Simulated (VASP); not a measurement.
# C in VASP: single point with PBE+D3(BJ)

Aim: the single point of C with PBE+D3(BJ).

Program: VASP 6.6.1. These are calculated values, not measurements. Logs are shortened: lines on timing, memory, paths and dates and some standing lists are left out, and cuts for length are marked.

### Step 1. The cell of the first run

The cell holds a slab with vacuum, 4 atoms: a = 2.465 Å, b = 2.465 Å, c = 23.922 Å, α = 90.00°, β = 90.00°, γ = 120.00°.

### Step 2. Single point, PBE+D3(BJ)

Input file INCAR:

```
SYSTEM = C
PREC = Accurate
ENCUT = 600
EDIFF = 1E-6
ISMEAR = 0
SIGMA = 0.1
LREAL = .False.
LASPH = .True.
NELM = 120
ALGO = Normal
ISIF = 2
LWAVE = .False.
LCHARG = .True.
GGA = PE
IVDW = 12
LELF = .True.
LVHAR = .True.
NBANDS = 16
GGA_COMPAT = .False.
```

Input file KPOINTS:

```
regular mesh
0
Gamma
  24 24 4
  0 0 0
```

Input file POSCAR:

```
C
1.0
    2.4652678581      0.0000000000      0.0000000000
   -1.2326339290      2.1349845922      0.0000000000
    0.0000000000      0.0000000000     23.9222927761
C
4
Direct
    0.0000000000      0.0000000000      0.5711557781
    0.0000000000      0.0000000000      0.4288442219
    0.3333333333      0.6666666667      0.4288237727
    0.6666666667      0.3333333333      0.5711762273
```

Potentials or basis: VASP PAW PBE potentials, release 64 (C).

Started as:

```
$ cat potpaw_PBE.64/C/POTCAR > POTCAR
$ mpirun -np 1 vasp_std > vasp.out
```

OUTCAR:

```text
SYSTEM = C
   PREC = Accurate
   ENCUT = 600
   EDIFF = 1E-6
   ISMEAR = 0
   LREAL = .False.
   LASPH = .True.
   NELM = 120
   ISIF = 2
   GGA = PE
   IVDW = 12
 IVDW          = 12

 ion  position               nearest neighbor table
   1  0.000  0.000  0.571-   4 1.42   4 1.42   4 1.42
   2  0.000  0.000  0.429-   3 1.42   3 1.42   3 1.42
   3  0.333  0.667  0.429-   2 1.42   2 1.42   2 1.42
   4  0.667  0.333  0.571-   1 1.42   1 1.42   1 1.42

  LATTYP: Found a hexagonal cell.
 ALAT       =     2.4652678581
 C/A-ratio  =     9.7037296363

  Lattice vectors:

 A1 = (   2.4652678581,   0.0000000000,   0.0000000000)
 A2 = (  -1.2326339290,   2.1349845922,   0.0000000000)
 A3 = (   0.0000000000,   0.0000000000,  23.9222927761)

Analysis of symmetry for initial positions (statically):
=====================================================================
 Subroutine PRICEL returns:
 Original cell was already a primitive cell.

 Routine SETGRP: Setting up the symmetry group for a
 hexagonal supercell.

 Subroutine GETGRP returns: Found 12 space group operations
 (whereof 12 operations were pure point group operations)
 out of a pool of 24 trial point group operations.

The static configuration has the point symmetry D_3d.

Analysis of symmetry for dynamics (positions and initial velocities):
=====================================================================
 Subroutine PRICEL returns:
 Original cell was already a primitive cell.

 Routine SETGRP: Setting up the symmetry group for a
 hexagonal supercell.

 Subroutine GETGRP returns: Found 12 space group operations
 (whereof 12 operations were pure point group operations)
 out of a pool of 24 trial point group operations.

The dynamic configuration has the point symmetry D_3d.

 Subroutine INISYM returns: Found 12 space group operations
 (whereof 12 operations are pure point group operations),
 and found     1 'primitive' translations

----------------------------------------------------------------------------------------

                                     Primitive cell

  volume of cell :     125.9104

  direct lattice vectors                    reciprocal lattice vectors
     2.465267858  0.000000000  0.000000000     0.405635435  0.234193728  0.000000000
    -1.232633929  2.134984592  0.000000000     0.000000000  0.468387455  0.000000000
     0.000000000  0.000000000 23.922292776     0.000000000  0.000000000  0.041802013

  length of vectors
     2.465267858  2.465267858 23.922292776     0.468387455  0.468387455  0.041802013

  position of ions in fractional coordinates (direct lattice)
     0.000000000  0.000000000  0.571155778
     0.000000000  0.000000000  0.428844222
     0.333333333  0.666666667  0.428823773
     0.666666667  0.333333333  0.571176227

  ion indices of the primitive-cell ions
   primitive index   ion index
                 1           1
                 2           2
                 3           3
                 4           4

----------------------------------------------------------------------------------------

 KPOINTS: regular mesh

Automatic generation of k-mesh.
 Grid dimensions read from file:
 generate k-points for:   24   24    4

 Generating k-lattice:

  Cartesian coordinates                     Fractional coordinates (reciprocal lattice)
     0.016901476  0.009758072  0.000000000     0.041666667  0.000000000  0.000000000
     0.000000000  0.019516144  0.000000000     0.000000000  0.041666667  0.000000000
     0.000000000  0.000000000  0.010450503     0.000000000  0.000000000  0.250000000

  Length of vectors
     0.019516144  0.019516144  0.010450503

  Shift w.r.t. Gamma in fractional coordinates (k-lattice)
     0.000000000  0.000000000  0.000000000

 Subroutine IBZKPT returns following result:
 ===========================================

 Found    231 irreducible k-points:

 Following reciprocal coordinates:
            Coordinates               Weight
  0.000000  0.000000  0.000000      1.000000
  0.041667  0.000000  0.000000      6.000000
  0.083333  0.000000  0.000000      6.000000
  0.125000  0.000000  0.000000      6.000000
  0.166667  0.000000  0.000000      6.000000
  0.208333  0.000000  0.000000      6.000000
[... 16 lines left out ...]
  0.416667  0.041667  0.000000     12.000000
  0.458333  0.041667  0.000000     12.000000
 [... further k-points ...]
   k-points           NKPTS =    231   k-points in BZ     NKDIM =    231   number of bands    NBANDS=     16
   number of dos      NEDOS =    301   number of ions     NIONS =      4
   total plane-waves  NPLWV =  76800
   dimension x,y,z NGX =    20 NGY =   20 NGZ =  192
   dimension x,y,z NGXF=    40 NGYF=   40 NGZF=  384
   ions per type =               4
   NGX,Y,Z   is equivalent  to a cutoff of  13.49, 13.49, 13.34 a.u.
   NGXF,Y,Z  is equivalent  to a cutoff of  26.97, 26.97, 26.69 a.u.
 SYSTEM =  C
   PREC   = accura    normal or accurate (medium, high low for compatibility)
   ISTART =      0    job   : 0-new  1-cont  2-samecut
   ICHARG =      2    charge: 1-file 2-atom 10-const
   ISPIN  =      1    spin polarized calculation?
   LNONCOLLINEAR =      F non collinear calculations
   LSORBIT =      F    spin-orbit coupling
   LASPH  =      T    aspherical Exc in radial PAW
   ENCUT  =  600.0 eV  44.10 Ry    6.64 a.u.   4.92  4.92 47.78*2*pi/ulx,y,z
   NELM   =    120;   NELMIN=  2; NELMDL= -5     # of ELM steps
   EDIFF  = 0.1E-05   stopping-criterion for ELM
   LREAL  =      F    real-space projection
   EDIFFG = 0.1E-04   stopping-criterion for IOM
   NSW    =      0    number of steps for IOM
   IBRION =     -1    ionic relax: 0-MD 1-quasi-New 2-CG
   NFREE  =      0    steps in history (QN), initial steepest desc. (CG)
   ISIF   =      2    stress and relaxation
   ISYM   =      2    0-nonsym 1-usesym 2-fastsym
   POTIM  = 0.5000    time-step for ionic-motion
   TEBEG  =    0.0;   TEEND  =   0.0 temperature during run
   PSTRESS=    0.0 pullay stress
   NELECT =      16.0000    total number of electrons
   NUPDOWN=      -1.0000    fix difference up-down
   EMIN   =  10.00;   EMAX   =-10.00  energy-range for DOS
   EFERMI =   0.00;   METHOD = LEGACY
   ISMEAR =     0;   SIGMA  =   0.10  broadening in eV -4-tet -1-fermi 0-gaus
   EFERMI_NEDOS =   21; number of points for ismear=-14 and -15
   IALGO  =     38    algorithm
   IMIX   =      4    mixing-type and parameters
     AMIX     =   0.40;   BMIX     =  1.00
     AMIX_MAG =   1.60;   BMIX_MAG =  1.00
  volume/ion in A,a.u.               =      31.48       212.42
  Fermi-wavevector in a.u.,A,eV,Ry     =   0.823053  1.555344  9.216799  0.677416
  Thomas-Fermi vector in A             =   1.934495
   LORBIT       =      0    0 simple, 1 ext, 2 COOP (PROOUT), +10 PAW based schemes
   GGA     = PE    functional components
   LHFCALC =     F    Hartree Fock is set to
   AEXX    =    0.0000 exact exchange contribution
   IVDW    =    12    specifies the selected vdW correction
   LEPSILON=     F    determine dielectric tensor
   LRPA    =     F    only Hartree local field effects (RPA)
 non-spin polarized calculation
 Gauss-broadening in eV      SIGMA  =   0.10
  energy-cutoff  :      600.00
  volume of cell :      125.91
 maximum number of plane-waves:      4281
   NGX =  9   NGY =  9   NGZ = 95

 number of electron      16.0000000 magnetization

 Free energy of the ion-electron system (eV)
  ---------------------------------------------------
  ext. energy  EPLUGINS =         0.00000000
  ---------------------------------------------------
  free energy    TOTEN  =       -36.89002145 eV

  energy without entropy =      -36.88962962  energy(sigma->0) =      -36.88982554

 E-fermi :  -1.7599     XC(G=0):  -3.2903

 val. band max:       -1.7598829890   @ k =   0.3333   0.3333   0.0000
 cond. band min:      -1.7598797891   @ k =   0.3333   0.3333   0.2500
 fundamental gap:      0.0000031998
 Fermi energy:        -1.7598812382

 k-point     1 :       0.0000    0.0000    0.0000
  band No.  band energies     occupation
      1     -21.3424      2.00000
      2     -21.2084      2.00000
      3      -9.8132      2.00000
      4      -8.9096      2.00000
      5      -4.7921      2.00000
      6      -4.7921      2.00000
[... 8 lines left out ...]
     15       5.1836      0.00000
     16       6.5565      0.00000

 k-point     2 :       0.0417    0.0000    0.0000
  band No.  band energies     occupation
      1     -21.3012      2.00000
      2     -21.1675      2.00000
      3      -9.7635      2.00000
      4      -8.8614      2.00000
      5      -4.9624      2.00000
      6      -4.9525      2.00000
[... 8 lines left out ...]
     15       5.2393      0.00000
     16       6.5784      0.00000

 k-point     3 :       0.0833    0.0000    0.0000
  band No.  band energies     occupation
      1     -21.1776      2.00000
      2     -21.0449      2.00000
      3      -9.6146      2.00000
      4      -8.7170      2.00000
      5      -5.4468      2.00000
      6      -5.4322      2.00000
[... 8 lines left out ...]
     15       5.4062      0.00000
     16       6.6170      0.00000

 k-point     4 :       0.1250    0.0000    0.0000
  band No.  band energies     occupation
      1     -20.9719      2.00000
      2     -20.8409      2.00000
      3      -9.3675      2.00000
      4      -8.4775      2.00000
      5      -6.1816      2.00000
      6      -6.1607      2.00000
[... 8 lines left out ...]
     15       5.6837      0.00000
     16       6.6162      0.00000
[... 324 lines left out ...]
 k-point    22 :       0.3750    0.0417    0.0000
  band No.  band energies     occupation
      1     -17.6870      2.00000
      2     -17.5833      2.00000
      3     -12.9928      2.00000
      4     -12.9239      2.00000
      5      -8.0644      2.00000
      6      -8.0393      2.00000
[... 8 lines left out ...]
     15       7.7501      0.00000
     16       8.4714      0.00000

 k-point    23 :       0.4167    0.0417    0.0000
  band No.  band energies     occupation
      1     -16.9324      2.00000
      2     -16.8371      2.00000
      3     -13.9838      2.00000
      4     -13.9105      2.00000
      5      -8.2263      2.00000
      6      -8.2008      2.00000
[... 8 lines left out ...]
     15       8.8862      0.00000
     16       9.5942      0.00000

 k-point    24 :       0.4583    0.0417    0.0000
  band No.  band energies     occupation
      1     -16.2067      2.00000
      2     -16.1334      2.00000
      3     -14.8133      2.00000
      4     -14.7519      2.00000
      5      -8.3081      2.00000
      6      -8.2824      2.00000
[... 8 lines left out ...]
     15      10.1179      0.00000
     16      10.1380      0.00000

 [... further k-points ...]

------------------------ aborting loop because EDIFF is reached ----------------------------------------

 Edisp (eV)   -0.47411

 E8    (eV) :    -0.1417

  FORCE on cell =-STRESS in cart. coord.  units (eV):
  Direction    XX          YY          ZZ          XY          YZ          ZX
  --------------------------------------------------------------------------------------
  -------------------------------------------------------------------------------------
  Total       0.04290     0.04290    -0.07346     0.00000     0.00000    -0.00000
  in kB       0.54590     0.54590    -0.93474     0.00000     0.00000    -0.00000
  external pressure =        0.05 kB  Pullay stress =        0.00 kB

 VOLUME and BASIS-vectors are now :
 -----------------------------------------------------------------------------
  energy-cutoff  :      600.00
  volume of cell :      125.91
      direct lattice vectors                 reciprocal lattice vectors
     2.465267858  0.000000000  0.000000000     0.405635435  0.234193728  0.000000000
    -1.232633929  2.134984592  0.000000000     0.000000000  0.468387455  0.000000000
     0.000000000  0.000000000 23.922292776     0.000000000  0.000000000  0.041802013

 POSITION                                       TOTAL-FORCE (eV/Angst)
 -----------------------------------------------------------------------------------
      0.00000      0.00000     13.66336         0.000000     -0.000000      0.001678
      0.00000      0.00000     10.25894        -0.000000      0.000000     -0.001678
     -0.00000      1.42332     10.25845        -0.000000      0.000000      0.001138
      1.23263      0.71166     13.66384         0.000000     -0.000000     -0.001138
 -----------------------------------------------------------------------------------
    total drift:                               -0.000000      0.000000      0.000000

  FREE ENERGIE OF THE ION-ELECTRON SYSTEM (eV)
  ---------------------------------------------------
  free  energy   TOTEN  =       -37.3641324139 eV

  energy  without entropy=      -37.3637405847  energy(sigma->0) =      -37.36393650
```

It took 12 min on 1 thread of Oxide Virtual Turin-like, shared host; peak memory 0.54 GiB.

Results:

```yaml
Free_energy: -37.3641 eV
Band_gap_on_the_k_mesh: zero (filled and empty bands touch)
Dispersion_energy_per_atom: -0.119 eV
```

Caveat: there is no dipole correction, which matters where the two faces differ.
